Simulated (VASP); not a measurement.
# Be3CdS4 (P2/m) in VASP: single point with PBE

Aim: the single point of Be3CdS4 with PBE.

All numbers are computed with VASP 6.6.1; they aren't measurements. Logs are shortened: lines on timing, memory, paths and dates and some standing lists are left out, and cuts for length are marked.

## 1. The cell of the first run

The structure is monoclinic, space group P2/m (No. 10). The conventional cell has a = 5.714 Å, b = 3.340 Å, c = 6.203 Å, α = 90.00°, β = 93.44°, γ = 90.00°. Within 3.1 Å of Be (site symmetry 2/m) lie 6 S at 2.32 to 2.57 Å and 2 Be at 2.86 Å. Be (site symmetry 2/m) has 6 S at 2.26 to 2.80 Å and 2 Cd at 2.86 Å within 3.0 Å. Be (site symmetry 2/m) has 6 S at 2.28 to 2.39 Å and 2 Be at 2.86 Å within 3.0 Å. Cd (site symmetry 2/m) has 6 S at 2.55 to 2.75 Å and 6 Be at 2.86 to 3.52 Å and 2 Cd at 3.34 Å within 3.6 Å. S (site symmetry m) has 4 Be at 2.26 to 2.57 Å and 2 Cd at 2.75 Å and 1 S at 3.04 Å within 3.1 Å. Within 3.1 Å of S (site symmetry m) lie 5 Be at 2.32 to 2.80 Å and 1 Cd at 2.55 Å.

The cell was generated, and may not be a known phase.

## 2. Single point, PBE

INCAR reads:

```
SYSTEM = Be3CdS4
  PREC = Accurate
  ENCUT = 600
  EDIFF = 1E-6
  ISMEAR = 0
  SIGMA = 0.15
  LREAL = .FALSE.
  LASPH = .TRUE.
  NELM = 120
  ALGO = Normal
  ISIF = 2
  LWAVE = .FALSE.
  LCHARG = .FALSE.
  GGA = PE
  NBANDS = 31
  GGA_COMPAT = .FALSE.
```

KPOINTS reads:

```
Automatic mesh
0
G
  2 4 2
  0 0 0
```

POSCAR reads:

```
Be3CdS4
1.0
    6.2005906222      0.0000000000     -0.1660471784
    0.0000000000      3.3396300619      0.0000000000
   -0.1899703358      0.0000000000      5.7107386474
Be Cd S
3 1 4
Direct
    0.5000000000      0.5000000000      0.5000000000
    0.0000000000      0.0000000000      0.0000000000
    0.5000000000      0.5000000000      0.0000000000
    0.0000000000      0.0000000000      0.5000000000
    0.8143346660      0.5000000000      0.8141960584
    0.3635265125      0.0000000000      0.7317848981
    0.6364734875      0.0000000000      0.2682151019
    0.1856653340      0.5000000000      0.1858039416
```

Potentials or basis: VASP PAW PBE potentials, release 64 (Be, Cd, S).

On the command line:

```console
cat potpaw_PBE.64/Be/POTCAR potpaw_PBE.64/Cd/POTCAR potpaw_PBE.64/S/POTCAR > POTCAR
mpirun -np 1 vasp_std > vasp.out
```

OUTCAR:

```text
SYSTEM = Be3CdS4
   PREC = Accurate
   ENCUT = 600
   EDIFF = 1E-6
   ISMEAR = 0
   LREAL = .FALSE.
   LASPH = .TRUE.
   NELM = 120
   ISIF = 2
   GGA = PE

 ion  position               nearest neighbor table
   1  0.500  0.500  0.500-   6 2.32   7 2.32   6 2.32   7 2.32   5 2.57   8 2.57
   2  0.000  0.000  0.000-   5 2.26   8 2.26   5 2.26   8 2.26   4 2.86   4 2.86
   3  0.500  0.500  0.000-   5 2.28   8 2.28   7 2.39   6 2.39   6 2.39   7 2.39
   4  0.000  0.000  0.500-   6 2.55   7 2.55   5 2.75   8 2.75   5 2.75   8 2.75   2 2.86   2 2.86

   5  0.814  0.500  0.814-   2 2.26   2 2.26   3 2.28   1 2.57   4 2.75   4 2.75
   6  0.364  0.000  0.732-   1 2.32   1 2.32   3 2.39   3 2.39   4 2.55
   7  0.636  0.000  0.268-   1 2.32   1 2.32   3 2.39   3 2.39   4 2.55
   8  0.186  0.500  0.186-   2 2.26   2 2.26   3 2.28   1 2.57   4 2.75   4 2.75

  LATTYP: Found a simple monoclinic cell.
 ALAT       =     5.7138974989
 B/A-ratio  =     0.5844749687
 C/A-ratio  =     1.0855661192
 COS(beta)  =    -0.0599900085

  Lattice vectors:

 A1 = (  -0.1899703358,   0.0000000000,   5.7107386474)
 A2 = (   0.0000000000,  -3.3396300619,   0.0000000000)
 A3 = (   6.2005906222,   0.0000000000,  -0.1660471784)

Analysis of symmetry for initial positions (statically):
=====================================================================
 Subroutine PRICEL returns:
 Original cell was already a primitive cell.

 Routine SETGRP: Setting up the symmetry group for a
 simple monoclinic supercell.

 Subroutine GETGRP returns: Found  4 space group operations
 (whereof  4 operations were pure point group operations)
 out of a pool of  4 trial point group operations.

The static configuration has the point symmetry C_2h.

Analysis of symmetry for dynamics (positions and initial velocities):
=====================================================================
 Subroutine PRICEL returns:
 Original cell was already a primitive cell.

 Routine SETGRP: Setting up the symmetry group for a
 simple monoclinic supercell.

 Subroutine GETGRP returns: Found  4 space group operations
 (whereof  4 operations were pure point group operations)
 out of a pool of  4 trial point group operations.

The dynamic configuration has the point symmetry C_2h.

 Subroutine INISYM returns: Found  4 space group operations
 (whereof  4 operations are pure point group operations),
 and found     1 'primitive' translations

----------------------------------------------------------------------------------------

                                     Primitive cell

  volume of cell :     118.1508

  direct lattice vectors                    reciprocal lattice vectors
     6.200590622  0.000000000 -0.166047178     0.161418755  0.000000000  0.005369669
     0.000000000  3.339630062  0.000000000     0.000000000  0.299434363  0.000000000
    -0.189970336  0.000000000  5.710738647     0.004693461  0.000000000  0.175264827

  length of vectors
     6.202813533  3.339630062  5.713897499     0.161508043  0.299434363  0.175327659

  position of ions in fractional coordinates (direct lattice)
     0.500000000  0.500000000  0.500000000
     0.000000000  0.000000000  0.000000000
     0.500000000  0.500000000  0.000000000
     0.000000000  0.000000000  0.500000000
     0.814334666  0.500000000  0.814196058
     0.363526513  0.000000000  0.731784898
     0.636473487  0.000000000  0.268215102
     0.185665334  0.500000000  0.185803942

  ion indices of the primitive-cell ions
   primitive index   ion index
                 1           1
                 2           2
                 3           3
                 4           4
                 5           5
                 6           6
                 7           7
                 8           8

----------------------------------------------------------------------------------------

 KPOINTS: Automatic mesh

Automatic generation of k-mesh.
 Grid dimensions read from file:
 generate k-points for:    2    4    2

 Generating k-lattice:

  Cartesian coordinates                     Fractional coordinates (reciprocal lattice)
     0.080709377  0.000000000  0.002684834     0.500000000  0.000000000  0.000000000
     0.000000000  0.074858591  0.000000000     0.000000000  0.250000000  0.000000000
     0.002346730  0.000000000  0.087632413     0.000000000  0.000000000  0.500000000

  Length of vectors
     0.080754021  0.074858591  0.087663829

  Shift w.r.t. Gamma in fractional coordinates (k-lattice)
     0.000000000  0.000000000  0.000000000

 Subroutine IBZKPT returns following result:
 ===========================================

 Found     12 irreducible k-points:

 Following reciprocal coordinates:
            Coordinates               Weight
  0.000000  0.000000  0.000000      1.000000
  0.500000  0.000000  0.000000      1.000000
  0.000000  0.250000  0.000000      2.000000
  0.500000  0.250000  0.000000      2.000000
  0.000000  0.500000  0.000000      1.000000
  0.500000  0.500000  0.000000      1.000000
  0.000000  0.000000  0.500000      1.000000
  0.500000  0.000000  0.500000      1.000000
  0.000000  0.250000  0.500000      2.000000
  0.500000  0.250000  0.500000      2.000000
  0.000000  0.500000  0.500000      1.000000
  0.500000  0.500000  0.500000      1.000000
   k-points           NKPTS =     12   k-points in BZ     NKDIM =     12   number of bands    NBANDS=     31
   number of dos      NEDOS =    301   number of ions     NIONS =      8
   total plane-waves  NPLWV =  67200
   dimension x,y,z NGX =    50 NGY =   28 NGZ =   48
   dimension x,y,z NGXF=   100 NGYF=   56 NGZF=   96
   ions per type =               3   1   4
   NGX,Y,Z   is equivalent  to a cutoff of  13.40, 13.94, 13.97 a.u.
   NGXF,Y,Z  is equivalent  to a cutoff of  26.80, 27.88, 27.93 a.u.
 SYSTEM =  Be3CdS4
   PREC   = accura    normal or accurate (medium, high low for compatibility)
   ISTART =      0    job   : 0-new  1-cont  2-samecut
   ICHARG =      2    charge: 1-file 2-atom 10-const
   ISPIN  =      1    spin polarized calculation?
   LNONCOLLINEAR =      F non collinear calculations
   LSORBIT =      F    spin-orbit coupling
   LASPH  =      T    aspherical Exc in radial PAW
   ENCUT  =  600.0 eV  44.10 Ry    6.64 a.u.  12.39  6.67 11.41*2*pi/ulx,y,z
   NELM   =    120;   NELMIN=  2; NELMDL= -5     # of ELM steps
   EDIFF  = 0.1E-05   stopping-criterion for ELM
   LREAL  =      F    real-space projection
   EDIFFG = 0.1E-04   stopping-criterion for IOM
   NSW    =      0    number of steps for IOM
   IBRION =     -1    ionic relax: 0-MD 1-quasi-New 2-CG
   NFREE  =      0    steps in history (QN), initial steepest desc. (CG)
   ISIF   =      2    stress and relaxation
   ISYM   =      2    0-nonsym 1-usesym 2-fastsym
   POTIM  = 0.5000    time-step for ionic-motion
   TEBEG  =    0.0;   TEEND  =   0.0 temperature during run
   PSTRESS=    0.0 pullay stress
   NELECT =      42.0000    total number of electrons
   NUPDOWN=      -1.0000    fix difference up-down
   EMIN   =  10.00;   EMAX   =-10.00  energy-range for DOS
   EFERMI =   0.00;   METHOD = LEGACY
   ISMEAR =     0;   SIGMA  =   0.15  broadening in eV -4-tet -1-fermi 0-gaus
   EFERMI_NEDOS =   21; number of points for ismear=-14 and -15
   IALGO  =     38    algorithm
   IMIX   =      4    mixing-type and parameters
     AMIX     =   0.40;   BMIX     =  1.00
     AMIX_MAG =   1.60;   BMIX_MAG =  1.00
  volume/ion in A,a.u.               =      14.77        99.67
  Fermi-wavevector in a.u.,A,eV,Ry     =   1.159700  2.191515 18.298535  1.344904
  Thomas-Fermi vector in A             =   2.296290
   LORBIT       =      0    0 simple, 1 ext, 2 COOP (PROOUT), +10 PAW based schemes
   GGA     = PE    functional components
   LHFCALC =     F    Hartree Fock is set to
   AEXX    =    0.0000 exact exchange contribution
   IVDW    =     0    specifies the selected vdW correction
   LEPSILON=     F    determine dielectric tensor
   LRPA    =     F    only Hartree local field effects (RPA)
 non-spin polarized calculation
 Gauss-broadening in eV      SIGMA  =   0.15
  energy-cutoff  :      600.00
  volume of cell :      118.15
 maximum number of plane-waves:      3967
 NGX is ok and might be reduce to    50

 number of electron      41.9999998 magnetization

 Free energy of the ion-electron system (eV)
  ---------------------------------------------------
  ext. energy  EPLUGINS =         0.00000000
  ---------------------------------------------------
  free energy    TOTEN  =       -31.84600085 eV

  energy without entropy =      -31.84600085  energy(sigma->0) =      -31.84600085

 E-fermi :   6.1072     XC(G=0): -10.4320

 val. band max:        5.3901791428   @ k =   0.5000   0.0000   0.0000
 cond. band min:       6.9175113675   @ k =   0.0000   0.2500   0.0000
 fundamental gap:      1.5273322247
 Fermi energy:         6.1071897752

 k-point     1 :       0.0000    0.0000    0.0000
  band No.  band energies     occupation
      1      -9.1294      2.00000
      2      -7.3240      2.00000
      3      -7.2222      2.00000
      4      -7.1527      2.00000
      5      -3.4422      2.00000
      6      -3.1915      2.00000
[... 23 lines left out ...]
     30      11.8243      0.00000
     31      12.9192      0.00000

 k-point     2 :       0.5000    0.0000    0.0000
  band No.  band energies     occupation
      1      -8.6305      2.00000
      2      -8.3572      2.00000
      3      -7.3075      2.00000
      4      -6.6548      2.00000
      5      -3.4100      2.00000
      6      -3.1804      2.00000
[... 23 lines left out ...]
     30      11.6677      0.00000
     31      11.8535      0.00000

 k-point     3 :       0.0000    0.2500    0.0000
  band No.  band energies     occupation
      1      -8.5979      2.00000
      2      -7.0125      2.00000
      3      -6.9977      2.00000
      4      -6.8003      2.00000
      5      -3.2276      2.00000
      6      -3.0987      2.00000
[... 295 lines left out ...]
     30      12.1930      0.00000
     31      12.3646      0.00000

 k-point    12 :       0.5000    0.5000    0.5000
  band No.  band energies     occupation
      1      -7.4117      2.00000
      2      -6.9157      2.00000
      3      -6.8860      2.00000
      4      -6.5406      2.00000
      5      -3.2904      2.00000
      6      -3.1600      2.00000
[... 23 lines left out ...]
     30      11.6517      0.00000
     31      11.9886      0.00000

------------------------ aborting loop because EDIFF is reached ----------------------------------------

  FORCE on cell =-STRESS in cart. coord.  units (eV):
  Direction    XX          YY          ZZ          XY          YZ          ZX
  --------------------------------------------------------------------------------------
  -------------------------------------------------------------------------------------
  Total        0.2114747      0.2452342      0.2346034      0.0000000      0.0000000     -0.1542242
  in kB        2.8676912      3.3254847      3.1813270      0.0000000      0.0000000     -2.0913482
  external PRESSURE =       3.1248343 kB  Pullay stress =       0.0000000 kB

 VOLUME and BASIS-vectors are now :
 -----------------------------------------------------------------------------
  energy-cutoff  :      600.00
  volume of cell :      118.15
      direct lattice vectors                 reciprocal lattice vectors
     6.200590622  0.000000000 -0.166047178     0.161418755  0.000000000  0.005369669
     0.000000000  3.339630062  0.000000000     0.000000000  0.299434363  0.000000000
    -0.189970336  0.000000000  5.710738647     0.004693461  0.000000000  0.175264827

 POSITION                                       TOTAL-FORCE (eV/Angst)
 -----------------------------------------------------------------------------------
      3.00531      1.66982      2.77235         0.000000      0.000000     -0.000000
      0.00000      0.00000      0.00000         0.000000      0.000000     -0.000000
      3.10030      1.66982     -0.08302         0.000000      0.000000     -0.000000
     -0.09499      0.00000      2.85537        -0.000000      0.000000     -0.000000
      4.89468      1.66982      4.51444        -0.012366      0.000000      0.062241
      2.11506      0.00000      4.11867         0.027287      0.000000      0.045245
      3.89556      0.00000      1.42602        -0.027287      0.000000     -0.045245
      1.11594      1.66982      1.03025         0.012366     -0.000000     -0.062241
 -----------------------------------------------------------------------------------
    total drift:                                0.000000      0.000000     -0.000000

  FREE ENERGIE OF THE ION-ELECTRON SYSTEM (eV)
  ---------------------------------------------------
  free  energy   TOTEN  =       -31.8460008463 eV

  energy  without entropy=      -31.8460008462  energy(sigma->0) =      -31.84600085
```

Run time: 76 s. Hardware: 1 thread of Intel Xeon 8481C, shared host; peak memory 0.27 GiB.

What came out:

- Free energy: -31.8460 eV
- Pressure: 0.3 GPa
- Largest force: 0.063 eV/Å
- Band gap on the k mesh: 1.53 eV (least direct gap 2.09 eV)

Forces on the atoms (eV/Å):
```
Be   0.000  0.000  0.000
Be   0.000  0.000  0.000
Be   0.000  0.000  0.000
Cd   0.000  0.000  0.000
S   -0.012  0.000  0.062
S    0.027  0.000  0.045
S   -0.027  0.000 -0.045
S    0.012  0.000 -0.062
```

Levels at points of the mesh, in eV from the valence-band top:
```csv
k point,band 18,band 19,band 20,band 21,band 22,band 23,band 24,band 25
"(0.00, 0.00, 0.00)",-0.64,-0.64,-0.55,-0.36,2.18,2.92,3.80,3.90
"(0.50, 0.00, 0.00)",-1.19,-0.89,-0.58,0.00,2.66,3.71,4.07,4.53
"(0.00, 0.50, 0.00)",-2.80,-2.62,-1.69,-1.68,1.59,2.03,4.02,4.72
"(0.50, 0.50, 0.00)",-2.62,-2.04,-0.70,-0.55,2.49,2.68,2.76,2.84
"(0.00, 0.00, 0.50)",-1.35,-0.78,-0.70,-0.51,1.99,2.84,3.77,4.04
"(0.50, 0.00, 0.50)",-1.62,-1.47,-0.95,-0.50,2.75,3.11,3.58,4.07
"(0.00, 0.50, 0.50)",-1.80,-1.34,-1.23,-0.65,2.65,3.06,3.61,3.72
"(0.50, 0.50, 0.50)",-1.95,-1.93,-1.91,-1.82,2.11,2.20,2.57,3.01
```

Caveat: the k points lie up to 0.55 Å⁻¹ apart. A k mesh can miss the band edges.
